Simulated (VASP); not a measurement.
Set up this calculation in VASP 6.6.1, as the native input.

```
Task                   : single point
Functional             : PBE
Potentials or basis    : VASP PAW PBE potentials, release 64 (Mn_sv, Sb_d_GW, N_h)
Cutoff                 : 1330 eV
k mesh                 : 6 × 6 × 6
Occupations            : gaussian, width 0.1 eV
Spin                   : no spin polarisation
Dipole correction      : no
Further INCAR settings : ALGO = Normal; EDIFF = 1e-06; NBANDS = 39
```

The structure of Mn2SbN3 lies in POSCAR:

```
Mn2SbN3
1.0
    2.8267862883      1.6320458245      3.0806628632
   -2.8267862883      1.6320458245      3.0806628632
    0.0000000000     -3.2640916490      3.0806628631
Mn Sb N
2 1 3
Direct
    0.7791234620      0.7791234620      0.7791234620
    0.2208765380      0.2208765380      0.2208765380
    0.5000000000      0.5000000000      0.5000000000
    0.0000000000      0.0000000000      0.5000000000
    0.5000000000      0.0000000000      0.0000000000
    0.0000000000      0.5000000000      0.0000000000
```

The cell was generated, and may not be a known phase.

These files were run (other wordings do the same):

INCAR

```
SYSTEM = Mn2SbN3
PREC = Accurate ; ENCUT = 1330
EDIFF = 1E-6 ; ISMEAR = 0
SIGMA = 0.1 ; LREAL = .FALSE.
LASPH = .TRUE. ; NELM = 120
ALGO = Normal ; ISIF = 2
LWAVE = .FALSE. ; LCHARG = .FALSE.
GGA = PE ; NBANDS = 39
GGA_COMPAT = .FALSE.
```

KPOINTS

```
Automatic mesh
0
G
  6 6 6
  0 0 0
```

Potentials or basis: VASP PAW PBE potentials, release 64 (Mn_sv, Sb_d_GW, N_h).

Command:

```sh
$ cat potpaw_PBE.64/Mn_sv/POTCAR potpaw_PBE.64/Sb_d_GW/POTCAR potpaw_PBE.64/N_h/POTCAR > POTCAR
$ mpirun -np 1 vasp_std > vasp.out
```

Results of the run:

```json
{
  "Pressure": "-0.4 GPa",
  "Largest force": "0.012 eV/Å",
  "Band gap on the k mesh": "zero (bands 30 and 31 overlap by 1.22 eV)"
}
```

Caveat: spin-orbit coupling is left out, which moves the levels of the heavy elements; the run has no spin polarisation.

Run time: 14 min on 1 thread of Intel(R) Xeon(R) Platinum 8259CL CPU @ 2.50GHz (Skylake/Cascade Lake), with other jobs on the host, peak memory 0.73 GiB.
